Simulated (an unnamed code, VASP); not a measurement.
Tl in VASP and in the unnamed code

INCAR

```
SYSTEM = Tl
PREC = Accurate ; ENCUT = 520
EDIFF = 1E-8 ; ISMEAR = -1
SIGMA = 0.05 ; LREAL = .False.
LASPH = .True. ; NELM = 60
ALGO = Normal ; ISIF = 2
LWAVE = .False. ; LCHARG = .False.
LEFG = .True. ; NBANDS = 20
```

KPOINTS

```
regular mesh
0
Gamma
  11 11 6
  0 0 0
```

The input POSCAR:

```
Tl
1.0
    3.5014772345      0.0000000000      0.0000000000
   -1.7507386173      3.0323682359      0.0000000000
    0.0000000000      0.0000000000      5.5977057061
Tl
2
Direct
    0.3333333333      0.6666666667      0.2500000000
    0.6666666667      0.3333333333      0.7500000000
```

Input for the unnamed code:

```yaml
crystal:
  lattice:
    - [3.5014772345, 0.0, 0.0]
    - [-1.7507386173, 3.0323682359, 0.0]
    - [0.0, 0.0, 5.5977057061]
  atoms:
    - { symbol: Tl, position: [0.3333333333, 0.6666666667, 0.25] }
    - { symbol: Tl, position: [0.6666666667, 0.3333333333, 0.75] }
kpoints:
  mp_grid: { grid: [11, 11, 6] }
scf:
  occupations: { method: fermi_dirac, width: 0.05 }
hamiltonian:
  xc: lda
  pseudopotentials: { kind: paw }
output:
  forces: true
  stress: true
  eigenvalues: true
  efg: { contact_densities: true }
```

Change from the starting cell: volume scaled by 1.04, PAW files.

Alike in both runs: task electric field gradients; functional LDA; k mesh 11 × 11 × 6; occupations fermi-dirac, width 0.05 eV; no spin polarisation.

```csv
,VASP,unnamed code
version,VASP 6.6.1,unnamed code
potentials or method,"VASP PAW LDA potentials, release 64 (Tl_d)","PAW with the unnamed code's default frozen-core files, scalar-relativistic"
plane-wave cutoff (eV),520,420
valence electrons in the cell,26,26
```

```csv
,VASP,unnamed code,unnamed code less VASP
pressure (GPa),-2.9,-2.9,-0.02
"traceless stress, the component that is largest in VASP (GPa)",-0.20,-0.24,-0.041
size of Vzz on the site where it differs most (V/Å²),21.4,21.8,+0.48
```

LDA's correlation is that of Perdew and Zunger in VASP and of Perdew and Wang (1992) in the unnamed code.

Spin-orbit coupling is off throughout.

How long it took:

|  | VASP | unnamed code |
| --- | --- | --- |
| wall time | not given | 3.9 s |
| run on | 1 core | 1 thread |
| processor | Intel Xeon Platinum 8259CL (Skylake/Cascade Lake) | Arm Neoverse V2 |
| launch command | `mpirun -np 1 vasp_std > vasp.out` | `dft run input.yaml --threads 1 --pin off --max-ram 3072MiB --backend cpu --events-out ev --progress --plain --runs-dir out` |

Each run was timed once on a host shared with other jobs, which can slow it. A run may also have computed things that aren't shown. The unnamed code was a development build.
